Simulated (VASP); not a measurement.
# AlGa3Sb4 (Pmm2) in VASP: notebook

Runs on AlGa3Sb4. Level: PBE. Tasks: single point.

Everything below comes from runs of VASP 6.6.1. Logs are shortened: lines on timing, memory, paths and dates and some standing lists are left out, and cuts for length are marked.

### 1 The cell of the first run

It takes space group Pmm2 (No. 25, orthorhombic). Conventional cell: a = 4.349 Å, b = 8.692 Å, c = 6.136 Å, α = 90.00°, β = 90.00°, γ = 90.00°. Within 3.5 Å of Al (site symmetry mm2) lie 4 Sb at 2.67 Å. Within 3.5 Å of Sb (site symmetry mm2) lie 2 Ga at 2.66 Å and 2 Al at 2.67 Å. Sb (site symmetry m) has 3 Ga at 2.65 to 2.66 Å and 1 Al at 2.67 Å within 3.5 Å. Within 3.5 Å of Sb (site symmetry mm2) lie 4 Ga at 2.66 Å. Within 3.5 Å of Ga (site symmetry m) lie 4 Sb at 2.66 Å. Ga (site symmetry mm2) has 4 Sb at 2.65 to 2.66 Å within 3.5 Å.

### 2 Single point, PBE

INCAR

```
PREC = Accurate
ENCUT = 500
EDIFF = 1E-6
ISMEAR = -1
SIGMA = 0.02
LREAL = F
LASPH = T
NELM = 120
ALGO = Normal
ISIF = 2
LWAVE = F
LCHARG = F
GGA = PE
NBANDS = 41
GGA_COMPAT = F
```

KPOINTS

```
Automatic mesh
0
Gamma
  6 4 4
```

POSCAR

```
AlGa3Sb4
1.0
    4.3493941520      0.0000000000      0.0000000000
    0.0000000000      8.6923476855      0.0000000000
    0.0000000000      0.0000000000      6.1358683291
Al Sb Ga
1 4 3
Direct
    0.0000000000      0.0000000000      0.0008982759
    0.5000000000      0.0000000000      0.2523734677
    0.0000000000      0.2509489627      0.7493316345
    0.5000000000      0.5000000000      0.2485595349
    0.0000000000      0.7490510373      0.7493316345
    0.5000000000      0.2512367087      0.5000717937
    0.0000000000      0.5000000000     -0.0006381350
    0.5000000000      0.7487632913      0.5000717937
```

Potentials or basis: VASP PAW PBE potentials, release 64 (Al, Sb, Ga_d).

On the command line:

```
> cat potpaw_PBE.64/Al/POTCAR potpaw_PBE.64/Sb/POTCAR potpaw_PBE.64/Ga_d/POTCAR > POTCAR
> mpirun -np 1 vasp_std > vasp.out
```

OUTCAR:

```text
PREC = Accurate
   ENCUT = 500
   EDIFF = 1E-6
   ISMEAR = -1
   LREAL = F
   LASPH = T
   NELM = 120
   ISIF = 2
   GGA = PE

 ion  position               nearest neighbor table
   1  0.000  0.000  0.001-   2 2.67   2 2.67   5 2.67   3 2.67
   2  0.500  0.000  0.252-   6 2.66   8 2.66   1 2.67   1 2.67
   3  0.000  0.251  0.749-   7 2.65   6 2.66   6 2.66   1 2.67
   4  0.500  0.500  0.249-   6 2.66   8 2.66   7 2.66   7 2.66
   5  0.000  0.749  0.749-   7 2.65   8 2.66   8 2.66   1 2.67
   6  0.500  0.251  0.500-   4 2.66   3 2.66   3 2.66   2 2.66
   7  0.000  0.500  0.999-   3 2.65   5 2.65   4 2.66   4 2.66
   8  0.500  0.749  0.500-   4 2.66   5 2.66   5 2.66   2 2.66

  LATTYP: Found a simple orthorhombic cell.
 ALAT       =     4.3493941520
 B/A-ratio  =     1.4107409250
 C/A-ratio  =     1.9985191918

  Lattice vectors:

 A1 = (  -4.3493941520,   0.0000000000,   0.0000000000)
 A2 = (   0.0000000000,   0.0000000000,   6.1358683291)
 A3 = (   0.0000000000,   8.6923476855,   0.0000000000)

Analysis of symmetry for initial positions (statically):
=====================================================================
 Subroutine PRICEL returns:
 Original cell was already a primitive cell.

 Routine SETGRP: Setting up the symmetry group for a
 simple orthorhombic supercell.

 Subroutine GETGRP returns: Found  4 space group operations
 (whereof  4 operations were pure point group operations)
 out of a pool of  8 trial point group operations.

The static configuration has the point symmetry C_2v.

Analysis of symmetry for dynamics (positions and initial velocities):
=====================================================================
 Subroutine PRICEL returns:
 Original cell was already a primitive cell.

 Routine SETGRP: Setting up the symmetry group for a
 simple orthorhombic supercell.

 Subroutine GETGRP returns: Found  4 space group operations
 (whereof  4 operations were pure point group operations)
 out of a pool of  8 trial point group operations.

The dynamic configuration has the point symmetry C_2v.

 Subroutine INISYM returns: Found  4 space group operations
 (whereof  4 operations are pure point group operations),
 and found     1 'primitive' translations

----------------------------------------------------------------------------------------

[... 107 lines left out ...]
   NSW    =      0    number of steps for IOM
   IBRION =     -1    ionic relax: 0-MD 1-quasi-New 2-CG
   NFREE  =      0    steps in history (QN), initial steepest desc. (CG)
   ISIF   =      2    stress and relaxation
   ISYM   =      2    0-nonsym 1-usesym 2-fastsym
   POTIM  = 0.5000    time-step for ionic-motion
   TEBEG  =    0.0;   TEEND  =   0.0 temperature during run
   PSTRESS=    0.0 pullay stress
   NELECT =      62.0000    total number of electrons
   NUPDOWN=      -1.0000    fix difference up-down
   EMIN   =  10.00;   EMAX   =-10.00  energy-range for DOS
   EFERMI =   0.00;   METHOD = LEGACY
   ISMEAR =    -1;   SIGMA  =   0.02  broadening in eV -4-tet -1-fermi 0-gaus
   EFERMI_NEDOS =   21; number of points for ismear=-14 and -15
   IALGO  =     38    algorithm
   IMIX   =      4    mixing-type and parameters
     AMIX     =   0.40;   BMIX     =  1.00
     AMIX_MAG =   1.60;   BMIX_MAG =  1.00
  volume/ion in A,a.u.               =      29.00       195.68
  Fermi-wavevector in a.u.,A,eV,Ry     =   1.054528  1.992769 15.130076  1.112029
  Thomas-Fermi vector in A             =   2.189692
   LORBIT       =      0    0 simple, 1 ext, 2 COOP (PROOUT), +10 PAW based schemes
   GGA     = PE    functional components
   LHFCALC =     F    Hartree Fock is set to
   AEXX    =    0.0000 exact exchange contribution
   IVDW    =     0    specifies the selected vdW correction
   LEPSILON=     F    determine dielectric tensor
   LRPA    =     F    only Hartree local field effects (RPA)
 non-spin polarized calculation
  energy-cutoff  :      500.00
  volume of cell :      231.98
 maximum number of plane-waves:      5926
 NGX is ok and might be reduce to    32
   NGX = 15   NGY = 31   NGZ = 23

 number of electron      62.0000057 magnetization

 Free energy of the ion-electron system (eV)
  ---------------------------------------------------
  ext. energy  EPLUGINS =         0.00000000
  ---------------------------------------------------
  free energy    TOTEN  =       -30.24295861 eV

  energy without entropy =      -30.24295134  energy(sigma->0) =      -30.24295498

 E-fermi :   4.9071     XC(G=0):  -8.9327

 val. band max:        4.7491644502   @ k =   0.0000   0.0000   0.0000
 cond. band min:       5.0448993680   @ k =   0.0000   0.0000   0.0000
 fundamental gap:      0.2957349178
 Fermi energy:         4.9071409211

 k-point     1 :       0.0000    0.0000    0.0000
  band No.  band energies     occupation
      1     -10.2277      2.00000
      2     -10.2124      2.00000
      3     -10.2070      2.00000
      4     -10.1892      2.00000
      5     -10.1891      2.00000
      6     -10.1838      2.00000
[... 1045 lines left out ...]
     40       9.8522      0.00000
     41       9.8569      0.00000

 [... further k-points ...]

------------------------ aborting loop because EDIFF is reached ----------------------------------------

  FORCE on cell =-STRESS in cart. coord.  units (eV):
  Direction    XX          YY          ZZ          XY          YZ          ZX
  --------------------------------------------------------------------------------------
  -------------------------------------------------------------------------------------
  Total        2.6718905      2.6455893      2.6061744      0.0000000      0.0000000      0.0000000
  in kB       18.4538656     18.2722121     17.9999858      0.0000000      0.0000000      0.0000000
  external PRESSURE =      18.2420212 kB  Pullay stress =       0.0000000 kB

 VOLUME and BASIS-vectors are now :
 -----------------------------------------------------------------------------
  energy-cutoff  :      500.00
  volume of cell :      231.98
      direct lattice vectors                 reciprocal lattice vectors
     4.349394152  0.000000000  0.000000000     0.229917079  0.000000000  0.000000000
     0.000000000  8.692347685  0.000000000     0.000000000  0.115043718  0.000000000
     0.000000000  0.000000000  6.135868329     0.000000000  0.000000000  0.162976118

 POSITION                                       TOTAL-FORCE (eV/Angst)
 -----------------------------------------------------------------------------------
      0.00000      0.00000      0.00551         0.000000     -0.000000     -0.008305
      2.17470      0.00000      1.54853         0.000000     -0.000000     -0.046119
      0.00000      2.18134      4.59780         0.000000     -0.040424      0.022661
      2.17470      4.34617      1.52513         0.000000     -0.000000     -0.002889
      0.00000      6.51101      4.59780         0.000000      0.040424      0.022661
      2.17470      2.18384      3.06837         0.000000     -0.003072      0.001248
      0.00000      4.34617      6.13195         0.000000     -0.000000      0.009495
      2.17470      6.50851      3.06837        -0.000000      0.003072      0.001248
 -----------------------------------------------------------------------------------
    total drift:                                0.000000      0.000000     -0.000168

  FREE ENERGIE OF THE ION-ELECTRON SYSTEM (eV)
  ---------------------------------------------------
  free  energy   TOTEN  =       -30.2429586101 eV

  energy  without entropy=      -30.2429513406  energy(sigma->0) =      -30.24295498
```

Wall time 6.5 min (1 thread of Oxide Virtual Turin-like, shared host); peak memory 0.44 GiB.

Results:

```yaml
Free_energy: -30.2430 eV
Pressure: 1.8 GPa
Largest_force: 0.046 eV/Å
Band_gap_on_the_k_mesh: 0.30 eV
```

Forces on the atoms (eV/Å):
```
Al   0.000  0.000 -0.008
Sb   0.000  0.000 -0.046
Sb   0.000 -0.040  0.023
Sb   0.000  0.000 -0.003
Sb   0.000  0.040  0.023
Ga   0.000 -0.003  0.001
Ga   0.000  0.000  0.009
Ga   0.000  0.003  0.001
```

Levels at points of the mesh, in eV from the valence-band top:
```csv
k point,band 28,band 29,band 30,band 31,band 32,band 33,band 34,band 35
"(0.00, 0.00, 0.00)",-1.15,-0.01,0.00,0.00,0.30,1.06,1.25,2.04
"(0.50, 0.00, 0.00)",-2.44,-2.44,-1.16,-1.15,0.88,1.15,1.26,1.26
"(0.00, 0.50, 0.00)",-1.33,-1.26,-0.33,-0.23,1.42,1.47,1.63,2.01
"(0.50, 0.50, 0.00)",-2.29,-2.28,-2.27,-2.24,1.91,1.94,2.01,2.30
"(0.00, 0.00, 0.50)",-1.10,-1.09,-1.08,-1.05,0.41,0.72,1.26,1.56
"(0.50, 0.00, 0.50)",-1.09,-1.09,-1.07,-1.05,0.41,0.81,3.64,3.68
"(0.00, 0.50, 0.50)",-1.43,-1.36,-1.34,-1.30,1.59,1.61,1.68,2.10
"(0.50, 0.50, 0.50)",-1.82,-1.80,-1.77,-1.76,2.23,2.37,2.37,2.78
```

Caveat: semilocal functionals underestimate gaps, and a narrow one can read as zero; spin-orbit coupling is left out, which moves the levels of the heavy elements.

### 3 Single point, PBE

This run uses another cell than the first one, of 30.03 Å³/atom.

INCAR

```
SYSTEM = AlGa3Sb4
PREC = Accurate
ENCUT = 500
EDIFF = 1E-6
ISMEAR = -1
SIGMA = 0.02
LREAL = .False.
LASPH = .True.
NELM = 120
ALGO = Normal
ISIF = 2
LWAVE = .False.
LCHARG = .False.
GGA = PE
NBANDS = 41
GGA_COMPAT = .False.
```

KPOINTS

```
Automatic mesh
0
Gamma
  6 4 4
  0 0 0
```

POSCAR

```
AlGa3Sb4
1.0
    4.4021587047      0.0000000000      0.0000000000
    0.0000000000      8.7951782976      0.0000000000
    0.0000000000      0.0000000000      6.2041855107
Al Sb Ga
1 4 3
Direct
    0.0000000000      0.0000000000      0.0006627367
    0.5000000000      0.0000000000      0.2505735948
    0.0000000000      0.2502719139      0.7498196460
    0.5000000000      0.5000000000      0.2492051766
    0.0000000000      0.7497280861      0.7498196460
    0.5000000000      0.2506364700      0.5001270249
    0.0000000000      0.5000000000     -0.0003348500
    0.5000000000      0.7493635300      0.5001270249
```

Potentials or basis: VASP PAW PBE potentials, release 64 (Al, Sb, Ga_d).

On the command line:

```
> cat potpaw_PBE.64/Al/POTCAR potpaw_PBE.64/Sb/POTCAR potpaw_PBE.64/Ga_d/POTCAR > POTCAR
> mpirun -np 1 vasp_std > vasp.out
```

Run time: 6.9 min. Hardware: 1 thread of Oxide Virtual Turin-like, shared host; peak memory 0.45 GiB.

Results (log left out):

```
Free energy            : -30.2912 eV
Pressure               : 0.1 GPa
Largest force          : 0.010 eV/Å
Band gap on the k mesh : 0.07 eV
```

Forces on the atoms (eV/Å):
```
Al   0.000  0.000  0.000
Sb   0.000  0.000  0.010
Sb   0.000  0.008 -0.005
Sb   0.000  0.000  0.000
Sb   0.000 -0.008 -0.005
Ga   0.000  0.000  0.000
Ga   0.000  0.000  0.000
Ga   0.000  0.000  0.000
```

Levels at points of the mesh, in eV from the valence-band top:
```tsv
k point	band 28	band 29	band 30	band 31	band 32	band 33	band 34	band 35
(0.00, 0.00, 0.00)	-1.10	-0.01	0.00	0.00	0.07	1.07	1.31	1.98
(0.50, 0.00, 0.00)	-2.33	-2.32	-1.12	-1.09	0.90	1.18	1.32	1.32
(0.00, 0.50, 0.00)	-1.25	-1.19	-0.33	-0.22	1.42	1.50	1.51	1.89
(0.50, 0.50, 0.00)	-2.18	-2.16	-2.15	-2.15	1.88	1.95	2.00	2.31
(0.00, 0.00, 0.50)	-1.06	-1.04	-1.02	-1.00	0.33	0.65	1.27	1.57
(0.50, 0.00, 0.50)	-1.06	-1.04	-1.02	-1.00	0.34	0.73	3.60	3.63
(0.00, 0.50, 0.50)	-1.38	-1.28	-1.27	-1.26	1.51	1.53	1.60	2.03
(0.50, 0.50, 0.50)	-1.74	-1.71	-1.69	-1.68	2.15	2.28	2.28	2.71
```

Caveat: semilocal functionals underestimate gaps, and a narrow one can read as zero; spin-orbit coupling is left out, which moves the levels of the heavy elements. A k mesh can miss the band edges.
